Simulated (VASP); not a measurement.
TiS2: single point with PBE+D3(BJ)

System: TiS2, a slab with vacuum.

```
S Ti
1.0
     3.37514    0.00000    0.00000
    -1.68757    2.92296    0.00000
     0.00000    0.00000   21.06000
S Ti
2 1
Direct
  0.33333 0.66667 0.35585
  0.66667 0.33333 0.49161
  0.00000 0.00000 0.42360
```

```
Program             : VASP 6.6.1
Task                : single point
Functional          : PBE
Dispersion          : D3(BJ)
Potentials or basis : VASP PAW PBE potentials, release 64 (S, Ti_sv)
Cutoff              : 400 eV
k mesh              : 12 × 12 × 1
Occupations         : gaussian, width 0.04 eV
Spin                : no spin polarisation
```

```json
{
  "Largest force": "0.041 eV/Å",
  "Band gap on the k mesh": "zero (bands 12 and 13 overlap by 0.06 eV)",
  "Dispersion energy per atom": "-0.277 eV"
}
```

Forces in eV/Å, atoms in the order of the input:
```
S    0.000  0.000 -0.040
S    0.000  0.000 -0.001
Ti   0.000  0.000  0.041
```

Levels at points of the mesh, in eV from the Fermi level:
```tsv
k point	band 8	band 9	band 10	band 11	band 12	band 13	band 14	band 15	band 16	band 17
(0.00, 0.00, 0.00)	-2.75	-2.75	-1.53	0.05	0.05	0.45	0.45	1.03	3.65	3.65
(0.50, 0.00, 0.00)	-4.16	-2.95	-2.75	-2.01	-1.37	0.00	1.54	1.95	3.63	4.07
```

Run time: 50 s on 1 thread of Intel Xeon 8481C, on a shared host, peak memory 0.29 GiB.
